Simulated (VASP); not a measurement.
# TaAs3 (Pm-3m) in VASP: further runs

Runs on TaAs3. Level: PBE. Tasks: single point, relaxation of cell and atoms.

Everything below comes from runs of VASP 6.6.1. Logs are shortened: lines on timing, memory, paths and dates and some standing lists are left out, and cuts for length are marked.

### Step 1. The cell of the first run

The structure is cubic, space group Pm-3m (No. 221). Conventional cell: a = 5.002 Å, b = 5.002 Å, c = 5.002 Å, α = 90.00°, β = 90.00°, γ = 90.00°. Within 3.3 Å of Ta (site symmetry m-3m) lie 6 As at 2.50 Å. Within 3.3 Å of As (site symmetry 4/mmm) lie 2 Ta at 2.50 Å.

### Step 2. Single point, PBE

INCAR

```
  PREC = Accurate
  ENCUT = 500
  EDIFF = 1E-6
  ISMEAR = 0
  SIGMA = 0.1
  LREAL = F
  LASPH = T
  NELM = 120
  ALGO = Normal
  ISIF = 2
  LWAVE = F
  LCHARG = F
  GGA = PE
  NBANDS = 21
  GGA_COMPAT = F
```

KPOINTS

```
regular mesh
0
Gamma
  10 10 10
```

POSCAR

```
TaAs3
1.0
    5.0016679568      0.0000000000      0.0000000000
    0.0000000000      5.0016679568      0.0000000000
    0.0000000000      0.0000000000      5.0016679568
Ta As
1 3
Direct
    0.0000000000      0.0000000000      0.0000000000
    0.5000000000      0.0000000000      0.0000000000
    0.0000000000      0.5000000000      0.0000000000
    0.0000000000      0.0000000000      0.5000000000
```

Potentials or basis: VASP PAW PBE potentials, release 64 (Ta_pv, As).

Command:

```console
$ cat potpaw_PBE.64/Ta_pv/POTCAR potpaw_PBE.64/As/POTCAR > POTCAR
$ mpirun -np 1 vasp_std > vasp.out
```

OUTCAR:

```text
PREC = Accurate
   ENCUT = 500
   EDIFF = 1E-6
   ISMEAR = 0
   LREAL = F
   LASPH = T
   NELM = 120
   ISIF = 2
   GGA = PE

 ion  position               nearest neighbor table
   1  0.000  0.000  0.000-   2 2.50   3 2.50   4 2.50   4 2.50   3 2.50   2 2.50
   2  0.500  0.000  0.000-   1 2.50   1 2.50
   3  0.000  0.500  0.000-   1 2.50   1 2.50
   4  0.000  0.000  0.500-   1 2.50   1 2.50

  LATTYP: Found a simple cubic cell.
 ALAT       =     5.0016679568

  Lattice vectors:

 A1 = (   5.0016679568,   0.0000000000,   0.0000000000)
 A2 = (   0.0000000000,   5.0016679568,   0.0000000000)
 A3 = (   0.0000000000,   0.0000000000,   5.0016679568)

Analysis of symmetry for initial positions (statically):
=====================================================================
 Subroutine PRICEL returns:
 Original cell was already a primitive cell.

 Routine SETGRP: Setting up the symmetry group for a
 simple cubic supercell.

 Subroutine GETGRP returns: Found 48 space group operations
 (whereof 48 operations were pure point group operations)
 out of a pool of 48 trial point group operations.

The static configuration has the point symmetry O_h .

Analysis of symmetry for dynamics (positions and initial velocities):
=====================================================================
 Subroutine PRICEL returns:
 Original cell was already a primitive cell.

 Routine SETGRP: Setting up the symmetry group for a
 simple cubic supercell.

 Subroutine GETGRP returns: Found 48 space group operations
 (whereof 48 operations were pure point group operations)
 out of a pool of 48 trial point group operations.

The dynamic configuration has the point symmetry O_h .

 Subroutine INISYM returns: Found 48 space group operations
 (whereof 48 operations are pure point group operations),
 and found     1 'primitive' translations

----------------------------------------------------------------------------------------

                                     Primitive cell

  volume of cell :     125.1251

  direct lattice vectors                    reciprocal lattice vectors
     5.001667957  0.000000000  0.000000000     0.199933304  0.000000000  0.000000000
     0.000000000  5.001667957  0.000000000     0.000000000  0.199933304  0.000000000
     0.000000000  0.000000000  5.001667957     0.000000000  0.000000000  0.199933304

  length of vectors
     5.001667957  5.001667957  5.001667957     0.199933304  0.199933304  0.199933304

  position of ions in fractional coordinates (direct lattice)
     0.000000000  0.000000000  0.000000000
     0.500000000  0.000000000  0.000000000
     0.000000000  0.500000000  0.000000000
     0.000000000  0.000000000  0.500000000

  ion indices of the primitive-cell ions
   primitive index   ion index
                 1           1
                 2           2
                 3           3
                 4           4

----------------------------------------------------------------------------------------

 KPOINTS: regular mesh

Automatic generation of k-mesh.
 Grid dimensions read from file:
 generate k-points for:   10   10   10

 Generating k-lattice:

  Cartesian coordinates                     Fractional coordinates (reciprocal lattice)
     0.019993330  0.000000000  0.000000000     0.100000000  0.000000000  0.000000000
     0.000000000  0.019993330  0.000000000     0.000000000  0.100000000  0.000000000
     0.000000000  0.000000000  0.019993330     0.000000000  0.000000000  0.100000000

  Length of vectors
     0.019993330  0.019993330  0.019993330

  Shift w.r.t. Gamma in fractional coordinates (k-lattice)
     0.000000000  0.000000000  0.000000000

 Subroutine IBZKPT returns following result:
 ===========================================

 Found     56 irreducible k-points:

 Following reciprocal coordinates:
            Coordinates               Weight
  0.000000  0.000000  0.000000      1.000000
  0.100000  0.000000  0.000000      6.000000
  0.200000  0.000000  0.000000      6.000000
  0.300000  0.000000  0.000000      6.000000
  0.400000  0.000000  0.000000      6.000000
  0.500000  0.000000  0.000000      3.000000
[... 16 lines left out ...]
  0.200000  0.100000  0.100000     24.000000
  0.300000  0.100000  0.100000     24.000000
 [... further k-points ...]
   k-points           NKPTS =     56   k-points in BZ     NKDIM =     56   number of bands    NBANDS=     21
   number of dos      NEDOS =    301   number of ions     NIONS =      4
   total plane-waves  NPLWV =  46656
   dimension x,y,z NGX =    36 NGY =   36 NGZ =   36
   dimension x,y,z NGXF=    72 NGYF=   72 NGZF=   72
   ions per type =               1   3
   NGX,Y,Z   is equivalent  to a cutoff of  11.97, 11.97, 11.97 a.u.
   NGXF,Y,Z  is equivalent  to a cutoff of  23.93, 23.93, 23.93 a.u.
 SYSTEM =  unknown system
   PREC   = accura    normal or accurate (medium, high low for compatibility)
   ISTART =      0    job   : 0-new  1-cont  2-samecut
   ICHARG =      2    charge: 1-file 2-atom 10-const
   ISPIN  =      1    spin polarized calculation?
   LNONCOLLINEAR =      F non collinear calculations
   LSORBIT =      F    spin-orbit coupling
   LASPH  =      T    aspherical Exc in radial PAW
   ENCUT  =  500.0 eV  36.75 Ry    6.06 a.u.   9.12  9.12  9.12*2*pi/ulx,y,z
   NELM   =    120;   NELMIN=  2; NELMDL= -5     # of ELM steps
   EDIFF  = 0.1E-05   stopping-criterion for ELM
   LREAL  =      F    real-space projection
   EDIFFG = 0.1E-04   stopping-criterion for IOM
   NSW    =      0    number of steps for IOM
   IBRION =     -1    ionic relax: 0-MD 1-quasi-New 2-CG
   NFREE  =      0    steps in history (QN), initial steepest desc. (CG)
   ISIF   =      2    stress and relaxation
   ISYM   =      2    0-nonsym 1-usesym 2-fastsym
   POTIM  = 0.5000    time-step for ionic-motion
   TEBEG  =    0.0;   TEEND  =   0.0 temperature during run
   PSTRESS=    0.0 pullay stress
   NELECT =      26.0000    total number of electrons
   NUPDOWN=      -1.0000    fix difference up-down
   EMIN   =  10.00;   EMAX   =-10.00  energy-range for DOS
   EFERMI =   0.00;   METHOD = LEGACY
   ISMEAR =     0;   SIGMA  =   0.10  broadening in eV -4-tet -1-fermi 0-gaus
   EFERMI_NEDOS =   21; number of points for ismear=-14 and -15
   IALGO  =     38    algorithm
   IMIX   =      4    mixing-type and parameters
     AMIX     =   0.40;   BMIX     =  1.00
     AMIX_MAG =   1.60;   BMIX_MAG =  1.00
  volume/ion in A,a.u.               =      31.28       211.10
  Fermi-wavevector in a.u.,A,eV,Ry     =   0.969656  1.832384 12.792647  0.940233
  Thomas-Fermi vector in A             =   2.099727
   LORBIT       =      0    0 simple, 1 ext, 2 COOP (PROOUT), +10 PAW based schemes
   GGA     = PE    functional components
   LHFCALC =     F    Hartree Fock is set to
   AEXX    =    0.0000 exact exchange contribution
   IVDW    =     0    specifies the selected vdW correction
   LEPSILON=     F    determine dielectric tensor
   LRPA    =     F    only Hartree local field effects (RPA)
 non-spin polarized calculation
 Gauss-broadening in eV      SIGMA  =   0.10
  energy-cutoff  :      500.00
  volume of cell :      125.13
 maximum number of plane-waves:      3202
   NGX = 19   NGY = 19   NGZ = 19

 number of electron      25.9999991 magnetization

 Free energy of the ion-electron system (eV)
  ---------------------------------------------------
  ext. energy  EPLUGINS =         0.00000000
  ---------------------------------------------------
  free energy    TOTEN  =       -24.50140213 eV

  energy without entropy =      -24.49300503  energy(sigma->0) =      -24.49720358

 E-fermi :   1.7346     XC(G=0):  -8.2449

 val. band max:        1.7265708075   @ k =   0.5000   0.2000   0.2000
 cond. band min:       1.7780553661   @ k =   0.1000   0.0000   0.0000
 fundamental gap:      0.0514845586
 Fermi energy:         1.7345688351

 k-point     1 :       0.0000    0.0000    0.0000
  band No.  band energies     occupation
      1     -32.7749      2.00000
      2     -32.7749      2.00000
      3     -32.7749      2.00000
      4     -10.2904      2.00000
      5      -8.4219      2.00000
      6      -8.4219      2.00000
[... 13 lines left out ...]
     20       4.5079      0.00000
     21       4.9237      0.00000

 k-point     2 :       0.1000    0.0000    0.0000
  band No.  band energies     occupation
      1     -32.7748      2.00000
      2     -32.7748      2.00000
      3     -32.7748      2.00000
      4     -10.2480      2.00000
      5      -8.4238      2.00000
      6      -8.4188      2.00000
[... 13 lines left out ...]
     20       4.8527      0.00000
     21       5.1962      0.00000

 k-point     3 :       0.2000    0.0000    0.0000
  band No.  band energies     occupation
      1     -32.7747      2.00000
      2     -32.7747      2.00000
      3     -32.7747      2.00000
      4     -10.1314      2.00000
      5      -8.4315      2.00000
      6      -8.4105      2.00000
[... 13 lines left out ...]
     20       5.0452      0.00000
     21       5.9927      0.00000
[... 457 lines left out ...]
 k-point    23 :       0.2000    0.1000    0.1000
  band No.  band energies     occupation
      1     -32.7746      2.00000
      2     -32.7746      2.00000
      3     -32.7746      2.00000
      4     -10.0422      2.00000
      5      -8.4241      2.00000
      6      -8.4099      2.00000
[... 13 lines left out ...]
     20       5.5757      0.00000
     21       6.2371      0.00000

 k-point    24 :       0.3000    0.1000    0.1000
  band No.  band energies     occupation
      1     -32.7745      2.00000
      2     -32.7745      2.00000
      3     -32.7744      2.00000
      4      -9.8805      2.00000
      5      -8.4374      2.00000
      6      -8.3984      2.00000
[... 13 lines left out ...]
     20       5.7319      0.00000
     21       7.1280      0.00000

 [... further k-points ...]

------------------------ aborting loop because EDIFF is reached ----------------------------------------

  FORCE on cell =-STRESS in cart. coord.  units (eV):
  Direction    XX          YY          ZZ          XY          YZ          ZX
  --------------------------------------------------------------------------------------
  -------------------------------------------------------------------------------------
  Total        0.0697024      0.0697024      0.0697024     -0.0000000     -0.0000000      0.0000000
  in kB        0.8925116      0.8925116      0.8925116     -0.0000000     -0.0000000      0.0000000
  external PRESSURE =       0.8925116 kB  Pullay stress =       0.0000000 kB

 VOLUME and BASIS-vectors are now :
 -----------------------------------------------------------------------------
  energy-cutoff  :      500.00
  volume of cell :      125.13
      direct lattice vectors                 reciprocal lattice vectors
     5.001667957  0.000000000  0.000000000     0.199933304  0.000000000  0.000000000
     0.000000000  5.001667957  0.000000000     0.000000000  0.199933304  0.000000000
     0.000000000  0.000000000  5.001667957     0.000000000  0.000000000  0.199933304

 POSITION                                       TOTAL-FORCE (eV/Angst)
 -----------------------------------------------------------------------------------
      0.00000      0.00000      0.00000         0.000000      0.000000      0.000000
      2.50083      0.00000      0.00000         0.000000      0.000000      0.000000
      0.00000      2.50083      0.00000         0.000000      0.000000      0.000000
      0.00000      0.00000      2.50083         0.000000      0.000000      0.000000
 -----------------------------------------------------------------------------------
    total drift:                                0.000000     -0.000000     -0.000000

  FREE ENERGIE OF THE ION-ELECTRON SYSTEM (eV)
  ---------------------------------------------------
  free  energy   TOTEN  =       -24.5014021264 eV

  energy  without entropy=      -24.4930050308  energy(sigma->0) =      -24.49720358
```

Wall time 72 s (1 thread of Intel Xeon 8481C, shared host); peak memory 0.29 GiB.

What came out:

- Free energy: -24.5014 eV
- Pressure: 0.1 GPa
- Band gap on the k mesh: zero (bands 13 and 14 overlap by 2.85 eV)

Levels at points of the mesh, in eV from the Fermi level:
```csv
k point,band 11,band 12,band 13,band 14,band 15,band 16
"(0.00, 0.00, 0.00)",-0.08,-0.08,0.11,0.11,0.11,1.22
"(0.50, 0.00, 0.00)",-2.28,-1.40,-0.51,-0.04,0.86,0.86
"(0.50, 0.50, 0.00)",-2.22,-1.49,-0.91,-0.91,1.92,3.04
"(0.50, 0.50, 0.50)",-3.50,-3.50,1.95,1.95,1.95,3.17
```

Caveat: spin-orbit coupling is left out, which moves the levels of the heavy elements.

[end of part 1 of 2]

The gap in the log of VASP goes by the Fermi energy; the results here count the filled bands.